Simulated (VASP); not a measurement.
Na: single point with PBE

The system is Na.

```
Na
1.0
    -5.83290    3.36763    6.35265
     0.00000   -6.73525    6.35265
     5.83290    3.36763    6.35265
Na
18
Direct
  0.54452 0.47549 0.30269
  0.83203 0.10014 0.21010
  0.10026 0.54102 0.62037
  0.21416 0.89761 0.13228
  0.64025 0.16299 0.48208
  0.87517 0.44625 0.89481
  0.82402 0.84694 0.69018
  0.15787 0.15653 0.82204
  0.48641 0.95108 0.83949
  0.52095 0.85210 0.48705
  0.83241 0.35840 0.34952
  0.11834 0.80675 0.85038
  0.21335 0.31303 0.42329
  0.50598 0.54090 0.73713
  0.68301 0.76024 0.21925
  0.82882 0.19492 0.71898
  0.19816 0.35755 0.06816
  0.57450 0.09800 0.11011
```

This cell differs from its parent crystal: dynamics (nvt langevin) at 2600 K, volume x 1.1, from the last frame before.

| Quantity | Value |
| --- | --- |
| Program | VASP 6.6.1 |
| Task | single point |
| Functional | PBE |
| Potentials or basis | VASP PAW PBE potentials, release 64 (Na_pv) |
| Cutoff | 520 eV |
| k mesh | 2 × 2 × 2, shifted |
| Occupations | fermi-dirac, width 0.2241 eV |
| Spin | no spin polarisation |

```json
{
 "Pressure": "1.0 GPa",
 "Largest force": "1.371 eV/Å",
 "Band gap on the k mesh": "zero (bands 63 and 64 overlap by 0.46 eV)"
}
```

Forces on the atoms (eV/Å):
```
Na   0.407 -0.650 -0.597
Na  -0.882  0.484  0.068
Na  -0.209 -0.218  0.245
Na   0.265  0.283  0.299
Na   1.037  0.255 -0.385
Na   0.545 -0.101  0.166
Na  -0.135  0.091 -0.195
Na  -0.129 -0.109  0.045
Na   0.003  0.081 -0.014
Na   0.488 -0.164 -0.010
Na  -0.746 -0.087  1.146
Na  -0.041  0.176 -0.145
Na  -0.136  0.380 -0.239
Na   0.050  0.171 -0.079
Na  -0.757  0.146 -0.101
Na   0.094  0.045  0.093
Na  -0.113 -0.102  0.059
Na   0.257 -0.681 -0.357
```

Stress tensor (GPa, compression positive):
```
 0.90 -0.16  0.01
-0.16  0.95 -0.02
 0.01 -0.02  1.15
```

Levels at points of the mesh, in eV from the Fermi level:
```tsv
k point	band 60	band 61	band 62	band 63	band 64	band 65
(0.25, 0.25, 0.25)	-1.06	-0.79	-0.53	-0.45	-0.33	0.03
```

Run time: 3.5 min on 1 thread of AMD EPYC 9R45 96-Core Processor (Zen 5), with other jobs on the host, peak memory 0.66 GiB.

Caveat: the atoms stand as in a frame of molecular dynamics; forces of over 1 eV/Å act on the atoms, so gaps and moduli don't describe the material at rest.
